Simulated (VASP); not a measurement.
Runs of VASP 6.6.1 on InP. The structure is that of space group F-43m (No. 216), or close to it. The cells are those of the table. 

```tsv
cell	gap on the mesh (eV)	pressure (GPa)	largest force (eV/Å)
a = 4.144, b = 4.144, c = 4.124 Å, angles 60.2, 60.2, 60.3°, 2 atoms	1.15	1.6	0.09
a = 4.144, b = 4.144, c = 4.150 Å, angles 60.0°, 2 atoms	1.17	1.6	(b)
a = 4.144, b = 4.144, c = 4.181 Å, angles 59.7, 59.7, 59.4°, 2 atoms	1.14	1.6	0.15
a = 4.144, b = 4.144, c = 4.175 Å, angles 59.8, 59.8, 59.5°, 2 atoms	1.14	1.6	0.13
a = 4.144, b = 4.144, c = 4.155 Å, angles 59.9, 59.9, 59.8°, 2 atoms	1.16	1.6	0.04
a = 4.144, b = 4.144, c = 4.160 Å, angles 59.9, 59.9, 59.8°, 2 atoms	1.16	1.6	0.06
a = 4.144, b = 4.144, c = 4.170 Å, angles 59.8, 59.8, 59.6°, 2 atoms	1.15	1.6	(a)
a = 4.144, b = 4.144, c = 4.103 Å, angles 60.3, 60.3, 60.7°, 2 atoms	(c)	1.6	0.17
```

Alike in all rows: task single point; level r2SCAN; potentials or basis VASP PAW PBE potentials, release 64 (In_d, P); no spin polarisation; k mesh 8 × 8 × 8; cutoff (eV) 520; smearing gaussian 0.05 eV.

Problem. Fill in the values left out.

Solution. (a) 0.11; (b) 0.02; (c) 1.13.

Caveats: the PAW data sets were made with another functional, which shifts forces and pressure a little; spin-orbit coupling is left out, which moves the levels of the heavy elements.

A k mesh can miss the band edges, and the runs leave out spin-orbit coupling on In.

Timing: 8 timed runs behind this (r2SCAN single point; inputs of 2 atoms) needed 2.2 to 2.6 min of wall time each (median 2.4 min), on one MPI rank of Intel Xeon Platinum 8259CL (Skylake/Cascade Lake). Launch command: `mpirun -np 1 vasp_std > vasp.out`. The hosts were shared with other jobs, which can slow a run.
